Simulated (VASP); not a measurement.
# Ir (I4/mmm) in VASP: a series of runs

Ir is run at these levels: PBE; tasks: single point.

Program: VASP 6.6.1. These are calculated values, not measurements. Logs are shortened: lines on timing, memory, paths and dates and some standing lists are left out, and cuts for length are marked.

**1. The cell of the first run**

The structure is tetragonal, space group I4/mmm (No. 139). The conventional cell has a = 2.709 Å, b = 2.709 Å, c = 3.678 Å, α = 90.00°, β = 90.00°, γ = 90.00°. Within 3.5 Å of Ir (site symmetry 4/mmm) lie 12 Ir at 2.66 to 2.71 Å.

**2. Single point, PBE**

INCAR

```
PREC = Accurate
ENCUT = 500
EDIFF = 1E-6
ISMEAR = -1
SIGMA = 0.05
LREAL = False
LASPH = True
NELM = 120
ALGO = Normal
ISIF = 2
LWAVE = False
LCHARG = False
GGA = PE
NBANDS = 10
GGA_COMPAT = False
```

KPOINTS

```
regular mesh
0
Gamma
  12 12 12
```

POSCAR

```
Ir
1.0
    0.0000000000      1.9156000000      1.9156000000
    1.8389760000      0.0000000000      1.9156000000
    1.8389760000      1.9156000000      0.0000000000
Ir
1
Direct
    0.0000000000      0.0000000000      0.0000000000
```

Potentials or basis: VASP PAW PBE potentials, release 64 (Ir).

On the command line:

```
cat potpaw_PBE.64/Ir/POTCAR > POTCAR
mpirun -np 1 vasp_std > vasp.out
```

OUTCAR:

```text
PREC = Accurate
   ENCUT = 500
   EDIFF = 1E-6
   ISMEAR = -1
   LREAL = False
   LASPH = True
   NELM = 120
   ISIF = 2
   GGA = PE

 ion  position               nearest neighbor table
   1  0.000  0.000  0.000-

  LATTYP: Found a body centered tetragonal cell.
 ALAT       =     2.7090675001
 C/A-ratio  =     1.3576450199

  Lattice vectors:

 A1 = (  -1.8389760000,   0.0000000000,  -1.9156000000)
 A2 = (  -1.8389760000,   0.0000000000,   1.9156000000)
 A3 = (   1.8389760000,   1.9156000000,   0.0000000000)

Analysis of symmetry for initial positions (statically):
=====================================================================
 Subroutine PRICEL returns:
 Original cell was already a primitive cell.

 Routine SETGRP: Setting up the symmetry group for a
 body centered tetragonal supercell.

 Subroutine GETGRP returns: Found 16 space group operations
 (whereof 16 operations were pure point group operations)
 out of a pool of 16 trial point group operations.

The static configuration has the point symmetry D_4h.

Analysis of symmetry for dynamics (positions and initial velocities):
=====================================================================
 Subroutine PRICEL returns:
 Original cell was already a primitive cell.

 Routine SETGRP: Setting up the symmetry group for a
 body centered tetragonal supercell.

 Subroutine GETGRP returns: Found 16 space group operations
 (whereof 16 operations were pure point group operations)
 out of a pool of 16 trial point group operations.

The dynamic configuration has the point symmetry D_4h.

 Subroutine INISYM returns: Found 16 space group operations
 (whereof 16 operations are pure point group operations),
 and found     1 'primitive' translations

----------------------------------------------------------------------------------------

                                     Primitive cell

  volume of cell :      13.4963

  direct lattice vectors                    reciprocal lattice vectors
     0.000000000  1.915600000  1.915600000    -0.271890443  0.261014826  0.261014826
     1.838976000  0.000000000  1.915600000     0.271890443 -0.261014826  0.261014826
     1.838976000  1.915600000  0.000000000     0.271890443  0.261014826 -0.261014826

  length of vectors
     2.709067500  2.655438963  2.655438963     0.458455987  0.458455987  0.458455987

  position of ions in fractional coordinates (direct lattice)
     0.000000000  0.000000000  0.000000000

  ion indices of the primitive-cell ions
   primitive index   ion index
                 1           1

----------------------------------------------------------------------------------------

 KPOINTS: regular mesh

Automatic generation of k-mesh.
 Grid dimensions read from file:
 generate k-points for:   12   12   12

 Generating k-lattice:

  Cartesian coordinates                     Fractional coordinates (reciprocal lattice)
    -0.022657537  0.021751235  0.021751235     0.083333333 -0.000000000 -0.000000000
     0.022657537 -0.021751235  0.021751235     0.000000000  0.083333333  0.000000000
     0.022657537  0.021751235 -0.021751235     0.000000000  0.000000000  0.083333333

  Length of vectors
     0.038204666  0.038204666  0.038204666

  Shift w.r.t. Gamma in fractional coordinates (k-lattice)
     0.000000000  0.000000000  0.000000000

 Subroutine IBZKPT returns following result:
 ===========================================

 Found    163 irreducible k-points:

 Following reciprocal coordinates:
            Coordinates               Weight
  0.000000  0.000000  0.000000      1.000000
  0.083333  0.000000  0.000000      8.000000
  0.166667  0.000000  0.000000      8.000000
  0.250000  0.000000  0.000000      8.000000
  0.333333  0.000000  0.000000      8.000000
  0.416667  0.000000  0.000000      8.000000
[... 16 lines left out ...]
  0.500000  0.166667  0.000000     16.000000
 -0.416667  0.166667  0.000000     16.000000
 [... further k-points ...]
   k-points           NKPTS =    163   k-points in BZ     NKDIM =    163   number of bands    NBANDS=     10
   number of dos      NEDOS =    301   number of ions     NIONS =      1
   total plane-waves  NPLWV =   8000
   dimension x,y,z NGX =    20 NGY =   20 NGZ =   20
   dimension x,y,z NGXF=    40 NGYF=   40 NGZF=   40
   ions per type =               1
   NGX,Y,Z   is equivalent  to a cutoff of  12.27, 12.52, 12.52 a.u.
   NGXF,Y,Z  is equivalent  to a cutoff of  24.55, 25.04, 25.04 a.u.
 SYSTEM =  unknown system
   PREC   = accura    normal or accurate (medium, high low for compatibility)
   ISTART =      0    job   : 0-new  1-cont  2-samecut
   ICHARG =      2    charge: 1-file 2-atom 10-const
   ISPIN  =      1    spin polarized calculation?
   LNONCOLLINEAR =      F non collinear calculations
   LSORBIT =      F    spin-orbit coupling
   LASPH  =      T    aspherical Exc in radial PAW
   ENCUT  =  500.0 eV  36.75 Ry    6.06 a.u.   4.94  4.84  4.84*2*pi/ulx,y,z
   NELM   =    120;   NELMIN=  2; NELMDL= -5     # of ELM steps
   EDIFF  = 0.1E-05   stopping-criterion for ELM
   LREAL  =      F    real-space projection
   EDIFFG = 0.1E-04   stopping-criterion for IOM
   NSW    =      0    number of steps for IOM
   IBRION =     -1    ionic relax: 0-MD 1-quasi-New 2-CG
   NFREE  =      0    steps in history (QN), initial steepest desc. (CG)
   ISIF   =      2    stress and relaxation
   ISYM   =      2    0-nonsym 1-usesym 2-fastsym
   POTIM  = 0.5000    time-step for ionic-motion
   TEBEG  =    0.0;   TEEND  =   0.0 temperature during run
   PSTRESS=    0.0 pullay stress
   NELECT =       9.0000    total number of electrons
   NUPDOWN=      -1.0000    fix difference up-down
   EMIN   =  10.00;   EMAX   =-10.00  energy-range for DOS
   EFERMI =   0.00;   METHOD = LEGACY
   ISMEAR =    -1;   SIGMA  =   0.05  broadening in eV -4-tet -1-fermi 0-gaus
   EFERMI_NEDOS =   21; number of points for ismear=-14 and -15
   IALGO  =     38    algorithm
   IMIX   =      4    mixing-type and parameters
     AMIX     =   0.40;   BMIX     =  1.00
     AMIX_MAG =   1.60;   BMIX_MAG =  1.00
  volume/ion in A,a.u.               =      13.50        91.08
  Fermi-wavevector in a.u.,A,eV,Ry     =   1.430267  2.702813 27.832941  2.045663
  Thomas-Fermi vector in A             =   2.550131
   LORBIT       =      0    0 simple, 1 ext, 2 COOP (PROOUT), +10 PAW based schemes
   GGA     = PE    functional components
   LHFCALC =     F    Hartree Fock is set to
   AEXX    =    0.0000 exact exchange contribution
   IVDW    =     0    specifies the selected vdW correction
   LEPSILON=     F    determine dielectric tensor
   LRPA    =     F    only Hartree local field effects (RPA)
 non-spin polarized calculation
  energy-cutoff  :      500.00
  volume of cell :       13.50
 maximum number of plane-waves:       352
   NGX =  9   NGY =  9   NGZ =  9

 number of electron       9.0000000 magnetization

 Free energy of the ion-electron system (eV)
  ---------------------------------------------------
  ext. energy  EPLUGINS =         0.00000000
  ---------------------------------------------------
  free energy    TOTEN  =        -8.75990787 eV

  energy without entropy =       -8.75539601  energy(sigma->0) =       -8.75765194

 E-fermi :  11.2689     XC(G=0): -14.2711

 val. band max:       11.2549833669   @ k =  -0.2500   0.0833   0.0833
 cond. band min:      11.2691084086   @ k =  -0.2500   0.0833  -0.0000
 fundamental gap:      0.0141250417
 Fermi energy:        11.2689374486

 k-point     1 :       0.0000    0.0000    0.0000
  band No.  band energies     occupation
      1      -0.3900      2.00000
      2       6.8996      2.00000
      3       6.8996      2.00000
      4       7.4404      2.00000
      5       9.5775      2.00000
      6      10.3174      2.00000
      7      25.4993      0.00000
      8      30.8678      0.00000
      9      30.8678      0.00000
     10      32.3239      0.00000

 k-point     2 :       0.0833    0.0000    0.0000
  band No.  band energies     occupation
      1      -0.0676      2.00000
      2       6.8168      2.00000
      3       7.0358      2.00000
      4       7.4888      2.00000
      5       9.5126      2.00000
      6      10.2061      2.00000
      7      26.0613      0.00000
      8      29.8036      0.00000
      9      31.4013      0.00000
     10      32.4269      0.00000

 k-point     3 :       0.1667    0.0000    0.0000
  band No.  band energies     occupation
      1       0.8118      2.00000
      2       6.5413      2.00000
      3       7.2852      2.00000
      4       7.7213      2.00000
      5       9.5188      2.00000
      6      10.0385      2.00000
      7      27.1732      0.00000
      8      27.8161      0.00000
      9      32.9022      0.00000
     10      33.8514      0.00000

 k-point     4 :       0.2500    0.0000    0.0000
  band No.  band energies     occupation
      1       1.8978      2.00000
      2       6.5397      2.00000
      3       7.2675      2.00000
      4       7.8143      2.00000
      5      10.0392      2.00000
      6      10.2535      2.00000
      7      25.2313      0.00000
      8      28.2869      0.00000
      9      35.0458      0.00000
     10      35.7053      0.00000
[... 222 lines left out ...]
 k-point    22 :       0.4167    0.1667   -0.0000
  band No.  band energies     occupation
      1       3.4743      2.00000
      2       6.0630      2.00000
      3       6.7218      2.00000
      4       8.3643      2.00000
      5      12.0624      0.00000
      6      12.4782      0.00000
      7      22.2228      0.00000
      8      27.4639      0.00000
      9      30.2824      0.00000
     10      32.2931      0.00000

 k-point    23 :       0.5000    0.1667    0.0000
  band No.  band energies     occupation
      1       3.5484      2.00000
      2       6.0151      2.00000
      3       7.6429      2.00000
      4       8.1359      2.00000
      5      12.2316      0.00000
      6      14.5754      0.00000
      7      19.2845      0.00000
      8      26.6519      0.00000
      9      30.0784      0.00000
     10      30.8981      0.00000

 k-point    24 :      -0.4167    0.1667    0.0000
  band No.  band energies     occupation
      1       3.6217      2.00000
      2       6.0427      2.00000
      3       7.8844      2.00000
      4       8.1352      2.00000
      5      11.6951      0.00040
      6      15.3375      0.00000
      7      18.8388      0.00000
      8      26.4723      0.00000
      9      29.1958      0.00000
     10      31.6536      0.00000

 [... further k-points ...]

------------------------ aborting loop because EDIFF is reached ----------------------------------------

  FORCE on cell =-STRESS in cart. coord.  units (eV):
  Direction    XX          YY          ZZ          XY          YZ          ZX
  --------------------------------------------------------------------------------------
  -------------------------------------------------------------------------------------
  Total        3.5888869      2.0812497      2.0812497      0.0000000      0.0000000     -0.0000000
  in kB      426.0441784    247.0694564    247.0694564      0.0000000      0.0000000     -0.0000000
  external PRESSURE =     306.7276971 kB  Pullay stress =       0.0000000 kB

 VOLUME and BASIS-vectors are now :
 -----------------------------------------------------------------------------
  energy-cutoff  :      500.00
  volume of cell :       13.50
      direct lattice vectors                 reciprocal lattice vectors
     0.000000000  1.915600000  1.915600000    -0.271890443  0.261014826  0.261014826
     1.838976000  0.000000000  1.915600000     0.271890443 -0.261014826  0.261014826
     1.838976000  1.915600000  0.000000000     0.271890443  0.261014826 -0.261014826

 POSITION                                       TOTAL-FORCE (eV/Angst)
 -----------------------------------------------------------------------------------
      0.00000      0.00000      0.00000         0.000000      0.000000      0.000000
 -----------------------------------------------------------------------------------
    total drift:                                0.000000      0.000000     -0.000000

  FREE ENERGIE OF THE ION-ELECTRON SYSTEM (eV)
  ---------------------------------------------------
  free  energy   TOTEN  =        -8.7599078734 eV

  energy  without entropy=       -8.7553960132  energy(sigma->0) =       -8.75765194
```

It took 12 s on 1 thread of AMD EPYC 7R13, shared host; peak memory 0.14 GiB.

What came out:

- Free energy: -8.7599 eV
- Pressure: 30.7 GPa
- Band gap on the k mesh: zero (an odd number of electrons rules out a gap without spin polarisation)

Stress tensor (GPa, compression positive):
```
42.60  0.00  0.00
 0.00 24.71  0.00
 0.00  0.00 24.71
```

Levels at points of the mesh, in eV from the Fermi level:
| k point | band 2 | band 3 | band 4 | band 5 | band 6 | band 7 |
| --- | --- | --- | --- | --- | --- | --- |
| (0.00, 0.00, 0.00) | -4.37 | -4.37 | -3.83 | -1.69 | -0.95 | 14.23 |
| (0.50, 0.00, 0.00) | -4.62 | -4.01 | -0.90 | 0.78 | 1.12 | 7.76 |
| (0.50, 0.50, 0.00) | -7.86 | 0.91 | 1.29 | 1.38 | 1.84 | 10.78 |
| (0.00, 0.50, 0.50) | -7.94 | 0.89 | 1.62 | 1.62 | 2.30 | 11.41 |

Caveat: the stress differs along the axes, from 25 to 43 GPa; spin-orbit coupling is left out, which moves the levels of the heavy elements.

**3. Single point, PBE**

This run uses another cell than the first one, of 13.78 Å³/atom.

INCAR

```
SYSTEM = Ir
ALGO = Normal
EDIFF = 1E-6
ENCUT = 500
GGA = PE
GGA_COMPAT = .False.
ISIF = 2
ISMEAR = -1
LASPH = .True.
LCHARG = .False.
LREAL = .False.
LWAVE = .False.
NBANDS = 10
NELM = 120
PREC = Accurate
SIGMA = 0.05
```

KPOINTS

```
k-points
0
Gamma
  12 12 12
  0 0 0
```

POSCAR

```
Ir
1.0
    0.0000000000      1.9156000000      1.9156000000
    1.8772880000      0.0000000000      1.9156000000
    1.8772880000      1.9156000000      0.0000000000
Ir
1
Direct
    0.0000000000      0.0000000000      0.0000000000
```

Potentials or basis: VASP PAW PBE potentials, release 64 (Ir).

On the command line:

```
cat potpaw_PBE.64/Ir/POTCAR > POTCAR
mpirun -np 1 vasp_std > vasp.out
```

Run time: 14 s. Hardware: 1 thread of AMD EPYC 7R13, shared host; peak memory 0.14 GiB.

Results (log left out):

```yaml
Free_energy: -8.8202 eV
Pressure: 20.6 GPa
Band_gap_on_the_k_mesh: zero (an odd number of electrons rules out a gap without spin polarisation)
```

Stress tensor (GPa, compression positive):
```
26.29  0.00  0.00
 0.00 17.70  0.00
 0.00  0.00 17.70
```

Levels at points of the mesh, in eV from the Fermi level:
| k point | band 2 | band 3 | band 4 | band 5 | band 6 | band 7 |
| --- | --- | --- | --- | --- | --- | --- |
| (0.00, 0.00, 0.00) | -4.16 | -4.16 | -3.90 | -1.46 | -1.10 | 14.25 |
| (0.50, 0.00, 0.00) | -4.34 | -4.05 | -0.86 | 0.83 | 0.99 | 7.52 |
| (0.50, 0.50, 0.00) | -7.65 | 0.88 | 1.37 | 1.52 | 1.64 | 10.67 |
| (0.00, 0.50, 0.50) | -7.69 | 0.86 | 1.54 | 1.54 | 1.97 | 11.23 |

Caveat: the stress differs along the axes, from 18 to 26 GPa; spin-orbit coupling is left out, which moves the levels of the heavy elements.
